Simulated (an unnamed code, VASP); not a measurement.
## Two plane-wave programs on Ga2BAs3

```
Ga B As
1.0
     3.14169    0.00000    0.00000
     0.00000    3.14169    0.00000
     0.00000    0.00000   11.04812
Ga B As
2 1 3
Direct
  0.00000 0.00000 0.34090
  0.00000 0.00000 0.65910
  0.00000 0.00000 0.00000
  0.50000 0.50000 0.11024
  0.50000 0.50000 0.50000
  0.50000 0.50000 0.88976
```

Change from the starting cell: species swapped into the Al3Ni2Pt type (P4/mmm, No. 123).

Alike in both runs: functional PBE; k mesh 5 × 5 × 2; occupations gaussian, width 0.2 eV; no spin polarisation.

The unnamed code relaxed the structure, and its values are those at the end. VASP's run is a single point on that final structure, the one shown.

```csv
,VASP,unnamed code
version,VASP 6.6.1,unnamed code
potentials or method,"VASP PAW PBE potentials, release 64 (Ga_d, B, As)","scalar-relativistic, plane waves, PAW"
plane-wave cutoff (eV),500,420
valence electrons in the cell,44,74
```

```csv
,VASP,unnamed code,unnamed code less VASP
gap on the k mesh at the Fermi level (eV),none,none,-
pressure (GPa),0.3,0.1,-0.19
rms of the force components (eV/Å),0.024,0.008,-0.0164
```

A gap of «none» marks a metal or a gap that the smearing closes. With one functional, cell and mesh, what is left measures potentials, basis and numerics. VASP's potentials hold 44 valence electrons a cell and the unnamed code's 74, so a difference there can come from the potentials and not from the codes.

The k mesh is coarse, so the values compare programs but aren't converged.

Run times:

- unnamed code: 73 s of wall time on 1 thread of an Intel Xeon Platinum 8259CL (Skylake/Cascade Lake), started by `dft run input.yaml --threads 1 --pin off --max-ram 2560MiB --backend cpu --events-out ev --progress --plain --runs-dir out`.

Each time is that of a single run on a shared host, so it is rough. The unnamed code's time covers its whole relaxation, of 10 steps. The unnamed code was a development build. These times show the scale of the cost.
